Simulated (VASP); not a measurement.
The system is Sn.

```
Sn
1.0
     0.00000    3.23334    3.23334
     3.23334    0.00000    3.23334
     3.23334    3.23334    0.00000
Sn
2
Direct
  0.00000 0.00000 0.00000
  0.25000 0.25000 0.25000
```

This isn't the form of Sn at room conditions, which is tetragonal (white tin).

| Quantity | Value |
| --- | --- |
| Program | VASP 6.6.1 |
| Task | relaxation of volume and atoms at fixed shape |
| Functional | r2SCAN |
| Potentials or basis | VASP PAW PBE potentials, release 64 (Sn_d) |
| Cutoff | 600 eV |
| k mesh | 6 × 6 × 6 |
| Occupations | fermi-dirac, width 0.05 eV |
| Spin | no spin polarisation |

At the start: pressure 2.3 GPa; volume 33.80 Å³/atom.

Where does the relaxation end?

Over 3 steps the energy falls by 11.2 meV/atom and the volume is 35.44 Å³/atom (+4.8 %); space group Fd-3m (No. 227, to 0.1 Å) before and after.

Step by step:
```tsv
step	energy change (eV)	largest force (eV/Å)	pressure (GPa)	volume (Å³)
1	0.0000	0.0000	2.29	67.61
2	-0.0179	0.0000	-0.88	72.44
3	-0.0223	0.0000	0.00	70.88
```

Final structure:
```cif
data_structure
_symmetry_space_group_name_H-M 'P 1'
_symmetry_Int_Tables_number 1
_cell_length_a 4.6452
_cell_length_b 4.6452
_cell_length_c 4.6452
_cell_angle_alpha 60.000
_cell_angle_beta 60.000
_cell_angle_gamma 60.000
_cell_volume 70.88
loop_
_atom_site_label
_atom_site_type_symbol
_atom_site_fract_x
_atom_site_fract_y
_atom_site_fract_z
_atom_site_occupancy
Sn1 Sn 0.00000 0.00000 0.00000 1
Sn2 Sn 0.25000 0.25000 0.25000 1
```

Caveat: the PAW data sets were made with another functional, which shifts forces and pressure a little.

Time and hardware: the r2SCAN cell relaxation behind this (2 atoms in its input) took 4.8 min of wall time on one MPI rank of Intel Xeon Platinum 8259CL (Skylake/Cascade Lake). Launch command: `mpirun -np 1 vasp_std > vasp.out`. The host was shared with other jobs, which can slow a run.
